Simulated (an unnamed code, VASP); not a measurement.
# WSe2 in VASP and in the unnamed code

```
CELL_PARAMETERS angstrom
3.30089 0.00000 0.00000
-1.65044 2.85865 0.00000
0.00000 0.00000 44.81555
ATOMIC_POSITIONS crystal
W 0.33333 0.66667 0.23782
W 0.33333 0.66667 0.38696
Se 0.66667 0.33333 0.27496
Se 0.66667 0.33333 0.20069
Se 0.00000 0.00000 0.42410
Se 0.00000 0.00000 0.34983
```

Alike in both runs: task single point; functional LDA; k mesh 12 × 12 × 1; no spin polarisation.

|  | VASP | unnamed code |
| --- | --- | --- |
| version | VASP 6.6.1 | unnamed code |
| potentials or method | VASP PAW LDA potentials, release 64 (W_sv, Se) | plane waves, PAW |
| plane-wave cutoff (eV) | 400 | 420 |
| occupations | gaussian, width 0.01 eV | fixed |
| valence electrons in the cell | 52 | 92 |

|  | VASP | unnamed code | unnamed code less VASP |
| --- | --- | --- | --- |
| gap on the k mesh at the Fermi level (eV) | 1.44 | 1.45 | +0.005 |
| rms of the force components (eV/Å) | 0.106 | 0.151 | +0.0447 |

LDA's correlation is that of Perdew and Zunger in VASP and of Perdew and Wang (1992) in the unnamed code. VASP's potentials hold 52 valence electrons a cell and the unnamed code's 92, so a difference there can come from the potentials and not from the codes.

Spin-orbit coupling is off throughout.

Time and hardware:

|  | VASP | unnamed code |
| --- | --- | --- |
| wall time | not given | 13 s |
| run on | 1 core | 2 threads |
| processor | virtual AMD Turin | AMD EPYC 7R13 (Zen 3) |
| launch command | `mpirun -np 1 vasp_std > vasp.out` | `dft run input.yaml --threads 2 --pin off --max-ram 29491MiB --backend cpu --events-out ev --progress --plain --runs-dir out` |

Each run was timed once on a host shared with other jobs, which can slow it. A run may also have computed things that aren't shown. The unnamed code was a development build.
